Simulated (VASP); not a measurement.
A run of VASP 6.6.1:

The input INCAR:

```
SYSTEM = BeZnO2
PREC = Accurate
ENCUT = 520
EDIFF = 1E-6
ISMEAR = -1
SIGMA = 0.05
LREAL = .False.
LASPH = .True.
NELM = 120
ALGO = Normal
ISIF = 2
LWAVE = .False.
LCHARG = .True.
GGA = PS
LELF = .True.
LVHAR = .True.
NBANDS = 51
GGA_COMPAT = .False.
```

Contents of KPOINTS:

```
regular mesh
0
Gamma
  6 6 1
  0 0 0
```

File POSCAR:

```
BeZnO2
1.0
    2.6928475517      0.0000000000      0.0000000000
   -1.3464237758      2.3320743883      0.0000000000
    0.0000000000      0.0000000000     15.5045307778
Zn Be O
3 3 6
Direct
    0.6666670000      0.3333330000      0.2065380000
    0.6666670000      0.3333330000      0.5898420000
    0.3333330000      0.6666670000      0.3980660000
    0.6666670000      0.3333330000      0.8930920000
    0.3333330000      0.6666670000      0.7513420000
    0.3333330000      0.6666670000      0.0343430000
    0.3333330000      0.6666670000      0.1365780000
    0.3333330000      0.6666670000      0.5195790000
    0.3333330000      0.6666670000      0.8546850000
    0.6666670000      0.3333330000      0.3276090000
    0.6666670000      0.3333330000      0.7141880000
    0.6666670000      0.3333330000      0.9962300000
```

Potentials or basis: VASP PAW PBE potentials, release 64 (Zn, Be, O).

Run with:

```bash
$ cat potpaw_PBE.64/Zn/POTCAR potpaw_PBE.64/Be/POTCAR potpaw_PBE.64/O/POTCAR > POTCAR
$ mpirun -np 1 vasp_std > vasp.out
```

Hardware: 1 thread of Intel Xeon 8481C (shared host).

How long does it take, and how much memory?

Wall time 59 s on 1 thread of Intel Xeon 8481C (shared host), peak memory 0.21 GiB. Counts: scf iterations 17, k points 7.
